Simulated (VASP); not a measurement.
# HgTe in VASP: notebook

Runs on HgTe. Level: LDA. Tasks: single point.

Program: VASP 6.6.1. These are calculated values, not measurements. Logs are shortened: lines on timing, memory, paths and dates and some standing lists are left out, and cuts for length are marked.

**1. The cell of the first run**

The cell holds a slab with vacuum, 4 atoms: a = 4.581 Å, b = 4.581 Å, c = 18.461 Å, α = 90.00°, β = 90.00°, γ = 140.19°.

**2. Single point, LDA**

The input, INCAR:

```
PREC     = Accurate       # precision mode
ENCUT    = 400            # plane-wave cutoff, eV
EDIFF    = 1E-6           # SCF threshold, eV
ISMEAR   = -1             # smearing method
SIGMA    = 0.05           # smearing width, eV
LREAL    = False          # projectors in reciprocal space
LASPH    = True           # aspherical terms in the spheres
NELM     = 120            # most SCF steps
ALGO     = Normal         # electronic algorithm
ISIF     = 2              # what is computed and relaxed
LWAVE    = False          # write WAVECAR
LCHARG   = False          # write CHGCAR
LDIPOL   = True         
IDIPOL   = 3            
DIPOL    = 0.5 0.5 0.500
NBANDS   = 26             # bands
GGA_COMPAT= False        
NELMDL   = -8
```

The input, KPOINTS:

```
Automatic mesh
0
Gamma
  6 6 1
```

The input, POSCAR:

```
HgTe
1.0
    4.5807370000      0.0000000000      0.0000000000
   -3.5190043409      2.9325347248      0.0000000000
    0.0000000000      0.0000000000     18.4606992287
Hg Te
2 2
Direct
    0.0000000358      0.5000000358      0.4416715916
    0.5000001074      0.0000001074      0.6749852253
    0.0000000000      0.0000000000      0.3250147747
    0.5000000716      0.5000000716      0.5583284084
```

Potentials or basis: VASP PAW LDA potentials, release 64 (Hg, Te).

Launch:

```bash
cat potpaw_LDA.64/Hg/POTCAR potpaw_LDA.64/Te/POTCAR > POTCAR
mpirun -np 1 vasp_std > vasp.out
```

OUTCAR:

```text
PREC = Accurate
   ENCUT = 400
   EDIFF = 1E-6
   ISMEAR = -1
   LREAL = False
   LASPH = True
   NELM = 120
   ISIF = 2
   NELMDL = -8

 ion  position               nearest neighbor table
   1  0.000  0.500  0.442-   4 3.14   3 3.14   4 3.14   3 3.14
   2  0.500  0.000  0.675-   4 3.14   4 3.14
   3  0.000  0.000  0.325-   1 3.14   1 3.14
   4  0.500  0.500  0.558-   1 3.14   2 3.14   1 3.14   2 3.14

  LATTYP: Found a base centered orthorhombic cell.
 ALAT       =     3.1188196728
 B/A-ratio  =     2.7620274271
 C/A-ratio  =     5.9191300445

  Lattice vectors:

 A1 = (   4.5807370000,   0.0000000000,   0.0000000000)
 A2 = (  -3.5190043409,   2.9325347248,   0.0000000000)
 A3 = (   0.0000000000,   0.0000000000,  18.4606992287)

Analysis of symmetry for initial positions (statically):
=====================================================================
 Subroutine PRICEL returns:
 Original cell was already a primitive cell.

 Routine SETGRP: Setting up the symmetry group for a
 base centered orthorhombic supercell.

 Subroutine GETGRP returns: Found  2 space group operations
 (whereof  2 operations were pure point group operations)
 out of a pool of  8 trial point group operations.

The static configuration has the point symmetry C_2 .

Analysis of symmetry for dynamics (positions and initial velocities):
=====================================================================
 Subroutine PRICEL returns:
 Original cell was already a primitive cell.

 Routine SETGRP: Setting up the symmetry group for a
 base centered orthorhombic supercell.

 Subroutine GETGRP returns: Found  2 space group operations
 (whereof  2 operations were pure point group operations)
 out of a pool of  8 trial point group operations.

The dynamic configuration has the point symmetry C_2 .

 Subroutine INISYM returns: Found  2 space group operations
 (whereof  2 operations are pure point group operations),
 and found     1 'primitive' translations

----------------------------------------------------------------------------------------

                                     Primitive cell

  volume of cell :     247.9857

  direct lattice vectors                    reciprocal lattice vectors
     4.580737000  0.000000000  0.000000000     0.218305482  0.261963800  0.000000000
    -3.519004341  2.932534725  0.000000000     0.000000000  0.341001930  0.000000000
     0.000000000  0.000000000 18.460699229     0.000000000  0.000000000  0.054169129

  length of vectors
     4.580737000  4.580737000 18.460699229     0.341001930  0.341001930  0.054169129

[... 88 lines left out ...]
   TEBEG  =    0.0;   TEEND  =   0.0 temperature during run
   PSTRESS=    0.0 pullay stress
   NELECT =      36.0000    total number of electrons
   NUPDOWN=      -1.0000    fix difference up-down
   EMIN   =  10.00;   EMAX   =-10.00  energy-range for DOS
   EFERMI =   0.00;   METHOD = LEGACY
   ISMEAR =    -1;   SIGMA  =   0.05  broadening in eV -4-tet -1-fermi 0-gaus
   EFERMI_NEDOS =   21; number of points for ismear=-14 and -15
   IALGO  =     38    algorithm
   IMIX   =      4    mixing-type and parameters
     AMIX     =   0.40;   BMIX     =  1.00
     AMIX_MAG =   1.60;   BMIX_MAG =  1.00
  volume/ion in A,a.u.               =      62.00       418.37
  Fermi-wavevector in a.u.,A,eV,Ry     =   0.860399  1.625919 10.072218  0.740287
  Thomas-Fermi vector in A             =   1.977898
   LORBIT       =      0    0 simple, 1 ext, 2 COOP (PROOUT), +10 PAW based schemes
   GGA     = CA    functional components
   LHFCALC =     F    Hartree Fock is set to
   AEXX    =    0.0000 exact exchange contribution
   IVDW    =     0    specifies the selected vdW correction
   LEPSILON=     F    determine dielectric tensor
   LRPA    =     F    only Hartree local field effects (RPA)
 non-spin polarized calculation
  energy-cutoff  :      400.00
  volume of cell :      247.99
 maximum number of plane-waves:      4531
 NGX is ok and might be reduce to    30

 dipolmoment           0.000000      0.000000      0.075395 electrons x Angstroem

 number of electron      35.9999994 magnetization

 dipolmoment           0.000000      0.000000     -0.032318 electrons x Angstroem

 Free energy of the ion-electron system (eV)
  ---------------------------------------------------
  ext. energy  EPLUGINS =         0.00000000
  ---------------------------------------------------
  free energy    TOTEN  =        -8.39657196 eV

  energy without entropy =       -8.37333652  energy(sigma->0) =       -8.38495424

 E-fermi :  -0.8278     XC(G=0):  -5.4803

 val. band max:       -0.8384564273   @ k =   0.3333  -0.0000   0.0000
 cond. band min:      -0.8179631289   @ k =  -0.3333   0.1667   0.0000
 fundamental gap:      0.0204932984
 Fermi energy:        -0.8278427886

 k-point     1 :       0.0000    0.0000    0.0000
  band No.  band energies     occupation
      1     -13.2029      2.00000
      2     -12.5223      2.00000
      3      -8.0952      2.00000
      4      -7.8471      2.00000
      5      -7.4731      2.00000
      6      -7.4244      2.00000
[... 569 lines left out ...]
     25       5.8208      0.00000
     26       6.0128      0.00000

------------------------ aborting loop because EDIFF is reached ----------------------------------------

 vacuum level on the upper side and lower side of the slab       (xc-potential included)        -0.218         0.203

  FORCE on cell =-STRESS in cart. coord.  units (eV):
  Direction    XX          YY          ZZ          XY          YZ          ZX
  --------------------------------------------------------------------------------------
  -------------------------------------------------------------------------------------
  Total       -3.4841881     -6.6534683     -2.5065232     -0.7797011      0.0000000      0.0000000
  in kB      -22.5105190    -42.9864923    -16.1940560     -5.0374650      0.0000000      0.0000000
  external PRESSURE =     -27.2303557 kB  Pullay stress =       0.0000000 kB

 VOLUME and BASIS-vectors are now :
 -----------------------------------------------------------------------------
  energy-cutoff  :      400.00
  volume of cell :      247.99
      direct lattice vectors                 reciprocal lattice vectors
     4.580737000  0.000000000  0.000000000     0.218305482  0.261963800  0.000000000
    -3.519004341  2.932534725  0.000000000     0.000000000  0.341001930  0.000000000
     0.000000000  0.000000000 18.460699229     0.000000000  0.000000000  0.054169129

 POSITION                                       TOTAL-FORCE (eV/Angst)
 -----------------------------------------------------------------------------------
     -1.75950      1.46627      8.15357         0.000000      0.000000     -0.395674
      2.29037      0.00000     12.46070         0.000000      0.000000     -0.064709
      0.00000      0.00000      6.00000         0.000000      0.000000      0.730017
      0.53087      1.46627     10.30713         0.000000      0.000000     -0.269634
 -----------------------------------------------------------------------------------
    total drift:                               -0.000082     -0.000220     -0.000941

  FREE ENERGIE OF THE ION-ELECTRON SYSTEM (eV)
  ---------------------------------------------------
  free  energy   TOTEN  =        -8.3965719605 eV

  energy  without entropy=       -8.3733365217  energy(sigma->0) =       -8.38495424

 vacuum level on the upper side and lower side of the slab         4.111         4.541
```

OSZICAR:

```text
N       E                     dE             d eps       ncg     rms          rms(c)
DAV:   1     0.215597887692E+03    0.21560E+03   -0.12169E+04  1040   0.895E+02
DAV:   2     0.533733076031E+01   -0.21026E+03   -0.20218E+03  1224   0.231E+02
DAV:   3    -0.839614429692E+01   -0.13733E+02   -0.13595E+02  1238   0.603E+01
DAV:   4    -0.868626195259E+01   -0.29012E+00   -0.28955E+00  1380   0.786E+00
DAV:   5    -0.869148439343E+01   -0.52224E-02   -0.52222E-02  1390   0.110E+00
DAV:   6    -0.869162764777E+01   -0.14325E-03   -0.14325E-03  1422   0.146E-01
DAV:   7    -0.869163332393E+01   -0.56762E-05   -0.56762E-05  1396   0.263E-02
DAV:   8    -0.869163343761E+01   -0.11368E-06   -0.11359E-06  1020   0.326E-03    0.756E+00
DAV:   9    -0.853721262283E+01    0.15442E+00   -0.24394E+00  1130   0.857E+00    0.582E+00
DAV:  10    -0.880741570296E+01   -0.27020E+00   -0.68662E+00  1214   0.116E+01    0.414E+00
DAV:  11    -0.841746771926E+01    0.38995E+00   -0.48447E+00  1236   0.673E+00    0.870E-01
DAV:  12    -0.839710063669E+01    0.20367E-01   -0.17963E-01  1144   0.270E+00    0.555E-01
DAV:  13    -0.839692279865E+01    0.17784E-03   -0.14926E-02  1156   0.772E-01    0.230E-01
DAV:  14    -0.839661655749E+01    0.30624E-03   -0.85412E-04  1250   0.154E-01    0.121E-01
DAV:  15    -0.839653908963E+01    0.77468E-04   -0.98632E-04  1174   0.165E-01    0.247E-02
DAV:  16    -0.839657236471E+01   -0.33275E-04   -0.12838E-04  1198   0.662E-02    0.289E-02
DAV:  17    -0.839657196053E+01    0.40418E-06   -0.36327E-06  1220   0.106E-02
   1 F= -.83965720E+01 E0= -.83849542E+01  d E =-.232354E-01
```

It took 1.8 min on 1 thread of Intel Xeon 8481C, shared host; peak memory 0.29 GiB.

Results:

| Quantity | Value |
| --- | --- |
| Free energy | -8.3966 eV |
| Largest force | 0.730 eV/Å |
| Band gap on the k mesh | zero (bands 18 and 19 overlap by 0.98 eV) |

Forces in eV/Å, atoms in the order of the input:
```
Hg   0.000  0.000 -0.396
Hg   0.000  0.000 -0.065
Te   0.000  0.000  0.730
Te   0.000  0.000 -0.270
```

Levels at points of the mesh, in eV from the Fermi level:
```
           k point  band 16  band 17  band 18  band 19  band 20  band 21
(0.00, 0.00, 0.00)    -1.68    -0.95     0.14     2.23     3.02     3.55
(0.50, 0.00, 0.00)    -1.77    -0.76    -0.62     0.36     0.89     2.08
(0.00, 0.50, 0.00)    -1.66    -0.81    -0.76     0.30     0.76     2.36
(0.50, 0.50, 0.00)    -2.73    -1.61    -0.29     2.15     2.88     3.34
```

Caveat: spin-orbit coupling is left out, which moves the levels of the heavy elements.

(Continued in part 2 of 2.)

The gap in the log of VASP goes by the Fermi energy; the results here count the filled bands.